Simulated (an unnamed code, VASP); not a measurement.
## Two plane-wave programs on Co

The input POSCAR:

```
Co
1.0
   -1.3991784598      1.3991784598      1.3991784598
    1.3991784598     -1.3991784598      1.3991784598
    1.3991784598      1.3991784598     -1.3991784598
Co
1
Direct
    0.0000000000      0.0000000000      0.0000000000
```

The input INCAR.step1:

```
SYSTEM = Co
PREC = Accurate
ENCUT = 520
ISMEAR = -1
SIGMA = 0.05
LREAL = .FALSE.
LASPH = .TRUE.
NELM = 150
MAGMOM = 0 0 2.046
LSORBIT = .TRUE.
GGA_COMPAT = .FALSE.
LMAXMIX = 4
NBANDS = 20
GGA = PE
ALGO = Normal
EDIFF = 1E-4
LWAVE = .TRUE.
LCHARG = .FALSE.
```

File INCAR.step2:

```
SYSTEM = Co
PREC = Accurate
ENCUT = 520
EDIFF = 1E-7
ISMEAR = -1
SIGMA = 0.05
LREAL = .FALSE.
LASPH = .TRUE.
NELM = 150
ALGO = Normal
ISIF = 2
LWAVE = .FALSE.
LCHARG = .FALSE.
MAGMOM = 0 0 2.046
LORBIT = 11
LSORBIT = .TRUE.
GGA_COMPAT = .FALSE.
LORBMOM = .TRUE.
LMAXMIX = 4
METAGGA = R2SCAN
LMIXTAU = .TRUE.
NBANDS = 20
ISTART = 1
```

Contents of KPOINTS:

```
regular mesh
0
G
  16 16 16
  0 0 0
```

Input for the unnamed code:

```yaml
crystal:
  lattice:
    - [-1.3991784598, 1.3991784598, 1.3991784598]
    - [1.3991784598, -1.3991784598, 1.3991784598]
    - [1.3991784598, 1.3991784598, -1.3991784598]
  atoms:
    - { symbol: Co, position: [0.0, 0.0, 0.0], spin: 2.046, spin_axis: [0, 0, 1] }
hamiltonian:
  xc: r2scan
  pseudopotentials:
    kind: paw_fr
    paw:
      Co: "pseudopotentials/Co.paw"
basis:
  ecutwfc: 500
  fft_grid_basis: typed
kpoints:
  mp_grid: { grid: [16, 16, 16], shift: [0, 0, 0] }
magnetization:
  noncollinear: true
  spin_orbit: true
scf:
  occupations: { method: fermi_dirac, width: 0.05 }
```

Alike in both runs: task single point; functional r2SCAN; k mesh 16 × 16 × 16; occupations fermi-dirac, width 0.05 eV; non-collinear spin, spin-orbit coupling.

|  | VASP | unnamed code |
| --- | --- | --- |
| version | VASP 6.6.1 | unnamed code |
| potentials or method | VASP PAW PBE potentials, release 64 (Co) | plane waves (500 eV) with PAW, fully relativistic with spin-orbit coupling |
| plane-wave cutoff (eV) | 520 | 500 |
| valence electrons in the cell | 9 | 17 |

|  | VASP | unnamed code | unnamed code less VASP |
| --- | --- | --- | --- |
| net moment per atom (μB) | 1.90 | 1.91 | +0.012 |

VASP's potentials were made for PBE, not for r2SCAN. VASP's potentials hold 9 valence electrons a cell and the unnamed code's 17, so a difference there can come from the potentials and not from the codes.

Cost of the runs:

- unnamed code: 95 s of wall time on 1 thread of an Intel Xeon Platinum 8259CL (Skylake/Cascade Lake), started by `dft run input.yaml --threads 1 --pin off --max-ram 3584MiB --backend cpu --events-out ev --progress --plain --runs-dir out`.

Each time is that of a single run on a host shared with other jobs, which can slow it. A time includes anything else that the run computed. The unnamed code was a development build.
